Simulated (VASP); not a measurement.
Write the native input for VASP 6.6.1 that does the following.

```yaml
Task: single point
Functional: PBE
Potentials_or_basis: VASP PAW PBE potentials, release 64 (Cs_sv, H)
Cutoff: 500 eV
k_mesh: 6 × 6 × 6
Occupations: fermi-dirac, width 0.02 eV
Spin: no spin polarisation
Dipole_correction: no
Further_INCAR_settings: ALGO = Normal; EDIFF = 1e-06; NBANDS = 12
```

The structure of CsH lies in POSCAR:

```
CsH
1.0
    0.0000000000      3.4776987439      3.5352038094
    3.4776987439      0.0000000000      3.5352038094
    3.4776987439      3.4776987439      0.0000000000
Cs H
1 1
Direct
    0.0000000000      0.0000000000      0.0000000000
    0.2500000000      0.2500000000      0.2500000000
```

This cell differs from its parent crystal: epitaxial xy strain -0.5%.

One way to write it, as run:

INCAR

```
PREC = Accurate
ENCUT = 500
EDIFF = 1E-6
ISMEAR = -1
SIGMA = 0.02
LREAL = F
LASPH = T
NELM = 120
ALGO = Normal
ISIF = 2
LWAVE = F
LCHARG = T
GGA = PE
LELF = T
LVHAR = T
NBANDS = 12
GGA_COMPAT = F
```

KPOINTS

```
Automatic mesh
0
Gamma
  6 6 6
```

Potentials or basis: VASP PAW PBE potentials, release 64 (Cs_sv, H).

Command:

```bash
$ cat potpaw_PBE.64/Cs_sv/POTCAR potpaw_PBE.64/H/POTCAR > POTCAR
$ mpirun -np 1 vasp_std > vasp.out
```

It gave:

* Pressure: 0.0 GPa
* Band gap on the k mesh: 2.86 eV (least direct gap 2.88 eV)

Caveat: the cell differs from its parent crystal (epitaxial xy strain -0.5%); the structure was generated, so it needn't be the stable form of CsH; spin-orbit coupling is left out, which moves the levels of the heavy elements.

Wall time 38 s on 1 thread of Intel Xeon 8481C, with other jobs on the host, peak memory 0.21 GiB.
